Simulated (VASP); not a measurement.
# ZnO in VASP: further runs

Runs on ZnO. Level: PBE+D3(BJ). Tasks: single point.

All numbers are computed with VASP 6.6.1; they aren't measurements. Logs are shortened: lines on timing, memory, paths and dates and some standing lists are left out, and cuts for length are marked.

### 1 The cell of the first run

The cell holds a slab with vacuum, 4 atoms: a = 3.271 Å, b = 3.271 Å, c = 17.500 Å, α = 90.00°, β = 90.00°, γ = 120.00°.

### 2 Single point, PBE+D3(BJ) (layers slid over each other)

INCAR reads:

```
  PREC = Accurate
  ENCUT = 520
  EDIFF = 1E-6
  ISMEAR = 0
  SIGMA = 0.05
  LREAL = False
  LASPH = True
  NELM = 120
  ALGO = Normal
  ISIF = 2
  LWAVE = False
  LCHARG = True
  LDIPOL = True
  IDIPOL = 3
  DIPOL = 0.5 0.5 0.357
  GGA = PE
  IVDW = 12
  LELF = True
  LVHAR = True
  LVACPOTAV = True
  NBANDS = 26
  GGA_COMPAT = False
  NELMDL = -8
```

KPOINTS reads:

```
regular mesh
0
Gamma
  9 9 1
```

POSCAR reads:

```
ZnO
1.0
    3.2707358126      0.0000000000      0.0000000000
   -1.6353679063      2.8325403027      0.0000000000
    0.0000000000      0.0000000000     17.5000000000
Zn O
2 2
Direct
    0.3333333333      0.6666666667      0.2571428571
    1.0000000000      0.0000000000      0.4571428571
    0.6666666667      0.3333333333      0.2571428571
    1.3333333333     -0.3333333333      0.4571428571
```

Potentials or basis: VASP PAW PBE potentials, release 64 (Zn, O).

Command:

```console
cat potpaw_PBE.64/Zn/POTCAR potpaw_PBE.64/O/POTCAR > POTCAR
mpirun -np 1 vasp_std > vasp.out
```

OUTCAR:

```text
PREC = Accurate
   ENCUT = 520
   EDIFF = 1E-6
   ISMEAR = 0
   LREAL = False
   LASPH = True
   NELM = 120
   ISIF = 2
   GGA = PE
   IVDW = 12
   NELMDL = -8
 IVDW          = 12

 ion  position               nearest neighbor table
   1  0.333  0.667  0.257-   3 1.89   3 1.89   3 1.89
   2  0.000  0.000  0.457-   4 1.89   4 1.89   4 1.89
   3  0.667  0.333  0.257-   1 1.89   1 1.89   1 1.89
   4  0.333  0.667  0.457-   2 1.89   2 1.89   2 1.89

  LATTYP: Found a hexagonal cell.
 ALAT       =     3.2707358126
 C/A-ratio  =     5.3504779972

  Lattice vectors:

 A1 = (   3.2707358126,   0.0000000000,   0.0000000000)
 A2 = (  -1.6353679063,   2.8325403027,   0.0000000000)
 A3 = (   0.0000000000,   0.0000000000,  17.5000000000)

Analysis of symmetry for initial positions (statically):
=====================================================================
 Subroutine PRICEL returns:
 Original cell was already a primitive cell.

 Routine SETGRP: Setting up the symmetry group for a
 hexagonal supercell.

 Subroutine GETGRP returns: Found  6 space group operations
 (whereof  6 operations were pure point group operations)
 out of a pool of 24 trial point group operations.

The static configuration has the point symmetry C_3v.

Analysis of symmetry for dynamics (positions and initial velocities):
=====================================================================
 Subroutine PRICEL returns:
 Original cell was already a primitive cell.

 Routine SETGRP: Setting up the symmetry group for a
 hexagonal supercell.

 Subroutine GETGRP returns: Found  6 space group operations
 (whereof  6 operations were pure point group operations)
 out of a pool of 24 trial point group operations.

The dynamic configuration has the point symmetry C_3v.

 Subroutine INISYM returns: Found  6 space group operations
 (whereof  6 operations are pure point group operations),
 and found     1 'primitive' translations

----------------------------------------------------------------------------------------

                                     Primitive cell

  volume of cell :     162.1286

  direct lattice vectors                    reciprocal lattice vectors
     3.270735813  0.000000000  0.000000000     0.305741600  0.176519995  0.000000000
    -1.635367906  2.832540303  0.000000000     0.000000000  0.353039990  0.000000000
     0.000000000  0.000000000 17.500000000     0.000000000  0.000000000  0.057142857

  length of vectors
[... 75 lines left out ...]
   EDIFFG = 0.1E-04   stopping-criterion for IOM
   NSW    =      0    number of steps for IOM
   IBRION =     -1    ionic relax: 0-MD 1-quasi-New 2-CG
   NFREE  =      0    steps in history (QN), initial steepest desc. (CG)
   ISIF   =      2    stress and relaxation
   ISYM   =      2    0-nonsym 1-usesym 2-fastsym
   POTIM  = 0.5000    time-step for ionic-motion
   TEBEG  =    0.0;   TEEND  =   0.0 temperature during run
   PSTRESS=    0.0 pullay stress
   NELECT =      36.0000    total number of electrons
   NUPDOWN=      -1.0000    fix difference up-down
   EMIN   =  10.00;   EMAX   =-10.00  energy-range for DOS
   EFERMI =   0.00;   METHOD = LEGACY
   ISMEAR =     0;   SIGMA  =   0.05  broadening in eV -4-tet -1-fermi 0-gaus
   EFERMI_NEDOS =   21; number of points for ismear=-14 and -15
   IALGO  =     38    algorithm
   IMIX   =      4    mixing-type and parameters
     AMIX     =   0.40;   BMIX     =  1.00
     AMIX_MAG =   1.60;   BMIX_MAG =  1.00
  volume/ion in A,a.u.               =      40.53       273.52
  Fermi-wavevector in a.u.,A,eV,Ry     =   0.991340  1.873360 13.371183  0.982754
  Thomas-Fermi vector in A             =   2.123074
   LORBIT       =      0    0 simple, 1 ext, 2 COOP (PROOUT), +10 PAW based schemes
   GGA     = PE    functional components
   LHFCALC =     F    Hartree Fock is set to
   AEXX    =    0.0000 exact exchange contribution
   IVDW    =    12    specifies the selected vdW correction
   LEPSILON=     F    determine dielectric tensor
   LRPA    =     F    only Hartree local field effects (RPA)
 non-spin polarized calculation
 Gauss-broadening in eV      SIGMA  =   0.05
  energy-cutoff  :      520.00
  volume of cell :      162.13
 maximum number of plane-waves:      4398
   NGX = 13   NGY = 13   NGZ = 65

 number of electron      36.0000061 magnetization

 dipolmoment           0.000000      0.000000     -0.007065 electrons x Angstroem

 Free energy of the ion-electron system (eV)
  ---------------------------------------------------
  ext. energy  EPLUGINS =         0.00000000
  ---------------------------------------------------
  free energy    TOTEN  =       -16.99441187 eV

  energy without entropy =      -16.99441187  energy(sigma->0) =      -16.99441187

 E-fermi :  -2.9958     XC(G=0):  -4.1141

 val. band max:       -3.2502768218   @ k =   0.0000   0.0000   0.0000
 cond. band min:      -2.0405466938   @ k =   0.0000   0.0000   0.0000
 fundamental gap:      1.2097301280
 Fermi energy:        -2.9957939013

 k-point     1 :       0.0000    0.0000    0.0000
  band No.  band energies     occupation
      1     -20.9361      2.00000
      2     -20.7968      2.00000
      3      -9.5556      2.00000
      4      -9.5556      2.00000
      5      -9.4274      2.00000
      6      -9.4274      2.00000
[... 337 lines left out ...]
     25       6.1786      0.00000
     26       6.9842      0.00000

------------------------ aborting loop because EDIFF is reached ----------------------------------------

 Edisp (eV)   -0.47201

 E8    (eV) :    -0.1853

  FORCE on cell =-STRESS in cart. coord.  units (eV):
  Direction    XX          YY          ZZ          XY          YZ          ZX
  --------------------------------------------------------------------------------------
  -------------------------------------------------------------------------------------
  Total       0.56132     0.56132    -0.55586     0.00000    -0.00000     0.00000
  in kB       5.54709     5.54709    -5.49310     0.00000    -0.00000     0.00000
  external pressure =        1.87 kB  Pullay stress =        0.00 kB

 VOLUME and BASIS-vectors are now :
 -----------------------------------------------------------------------------
  energy-cutoff  :      520.00
  volume of cell :      162.13
      direct lattice vectors                 reciprocal lattice vectors
     3.270735813  0.000000000  0.000000000     0.305741600  0.176519995  0.000000000
    -1.635367906  2.832540303  0.000000000     0.000000000  0.353039990  0.000000000
     0.000000000  0.000000000 17.500000000     0.000000000  0.000000000  0.057142857

 POSITION                                       TOTAL-FORCE (eV/Angst)
 -----------------------------------------------------------------------------------
     -0.00000      1.88836      4.50000         0.000000      0.000000      0.146819
      0.00000      0.00000      8.00000         0.000000     -0.000000     -0.119507
      1.63537      0.94418      4.50000        -0.000000     -0.000000     -0.001996
     -0.00000      1.88836      8.00000         0.000000     -0.000000     -0.025316
 -----------------------------------------------------------------------------------
    total drift:                                0.000010     -0.000006     -0.000008

  FREE ENERGIE OF THE ION-ELECTRON SYSTEM (eV)
  ---------------------------------------------------
  free  energy   TOTEN  =       -17.4664213278 eV

  energy  without entropy=      -17.4664213278  energy(sigma->0) =      -17.46642133

 vacuum level on the upper side and lower side of the slab         1.781         1.919
```

OSZICAR:

```text
N       E                     dE             d eps       ncg     rms          rms(c)
DAV:   1     0.286324262322E+03    0.28632E+03   -0.16539E+04   624   0.134E+03
DAV:   2     0.244630180794E+02   -0.26186E+03   -0.24780E+03   712   0.318E+02
DAV:   3    -0.197775360601E+02   -0.44241E+02   -0.43685E+02   704   0.135E+02
[... 18 lines left out ...]
DAV:  22    -0.169943946922E+02   -0.39978E-04   -0.24379E-06   536   0.119E-02    0.119E-03
DAV:  23    -0.169944052895E+02   -0.10597E-04   -0.52582E-07   524   0.688E-03    0.123E-03
DAV:  24    -0.169944098873E+02   -0.45978E-05   -0.24256E-07   490   0.529E-03    0.370E-04
DAV:  25    -0.169944117892E+02   -0.19018E-05   -0.15351E-07   488   0.272E-03    0.298E-04
DAV:  26    -0.169944118695E+02   -0.80329E-07   -0.11653E-08   496   0.983E-04
   1 F= -.17466421E+02 E0= -.17466421E+02  d E =-.391460E-14
```

stdout:

```text
POSCAR found type information on POSCAR ZnO
 POSCAR found :  2 types and       4 ions
 scaLAPACK will be used
 LDA part: xc-table for (Slater+PW92), standard interpolation
 POSCAR, INCAR and KPOINTS ok, starting setup
 FFT: planning ... GRIDC
 FFT: planning ... GRID_SOFT
 FFT: planning ... GRID
 WAVECAR not read
 entering main loop
 -----------------------------------------------------------------------------
|                                                                             |
|           W    W    AA    RRRRR   N    N  II  N    N   GGGG   !!!           |
|           W    W   A  A   R    R  NN   N  II  NN   N  G    G  !!!           |
|           W    W  A    A  R    R  N N  N  II  N N  N  G       !!!           |
|           W WW W  AAAAAA  RRRRR   N  N N  II  N  N N  G  GGG   !            |
|           WW  WW  A    A  R   R   N   NN  II  N   NN  G    G                |
|           W    W  A    A  R    R  N    N  II  N    N   GGGG   !!!           |
|                                                                             |
|     Did not find any points to average over, which means that no vacuum     |
|     field-free region was found. Please increase the size of  your cell     |
|     in the dimension of the dipole correction to obtain accurate            |
|     workfunction values.                                                    |
|                                                                             |
 -----------------------------------------------------------------------------
```

Run time: 2.3 min. Hardware: 1 thread of Intel Xeon 8259CL, shared host; peak memory 0.29 GiB.

Results:

* Free energy: -17.4664 eV
* Largest force: 0.147 eV/Å
* Band gap on the k mesh: 1.21 eV
* Dispersion energy per atom: -0.118 eV

Forces in eV/Å, atoms in the order of the input:
```
Zn   0.000  0.000  0.147
Zn   0.000  0.000 -0.120
O    0.000  0.000 -0.002
O    0.000  0.000 -0.025
```

Caveat: the cell differs from its parent crystal (layers slid over each other).

[end of part 1 of 2]
